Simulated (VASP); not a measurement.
Write the native input for VASP 6.6.1 that does the following.

```
Task                   : single point
Functional             : PBEsol
Potentials or basis    : VASP PAW PBE potentials, release 64 (Ru_pv)
Cutoff                 : 500 eV
k mesh                 : 18 × 18 × 10
Occupations            : gaussian, width 0.1 eV
Spin                   : no spin polarisation
Dipole correction      : no
Further INCAR settings : ALGO = Normal; EDIFF = 1e-06; NBANDS = 21
```

The structure of Ru lies in POSCAR:

```
Ru
1.0
    2.6895841519      0.0000000000      0.0000000000
   -1.3447920760      2.3292482012      0.0000000000
    0.0000000000      0.0000000000      4.2523530874
Ru
2
Direct
    0.3333333333      0.6666666667      0.2500000000
    0.6666666667      0.3333333333      0.7500000000
```

One way to write it, as run:

INCAR

```
SYSTEM = Ru
  ALGO = Normal
  EDIFF = 1E-6
  ENCUT = 500
  GGA = PS
  GGA_COMPAT = .FALSE.
  ISIF = 2
  ISMEAR = 0
  LASPH = .TRUE.
  LCHARG = .FALSE.
  LREAL = .FALSE.
  LWAVE = .FALSE.
  NBANDS = 21
  NELM = 120
  PREC = Accurate
  SIGMA = 0.1
```

KPOINTS

```
k-points
0
G
  18 18 10
  0 0 0
```

Potentials or basis: VASP PAW PBE potentials, release 64 (Ru_pv).

Run with:

```console
$ cat potpaw_PBE.64/Ru_pv/POTCAR > POTCAR
$ mpirun -np 1 vasp_std > vasp.out
```

It gave:

```json
{
 "Pressure": "0.0 GPa",
 "Band gap on the k mesh": "zero (bands 14 and 15 overlap by 3.22 eV)"
}
```

Caveat: the PAW data sets were made with another functional, which shifts forces and pressure a little.

It took 80 s on 1 thread of Intel Xeon 8481C, with other jobs on the host, peak memory 0.21 GiB.
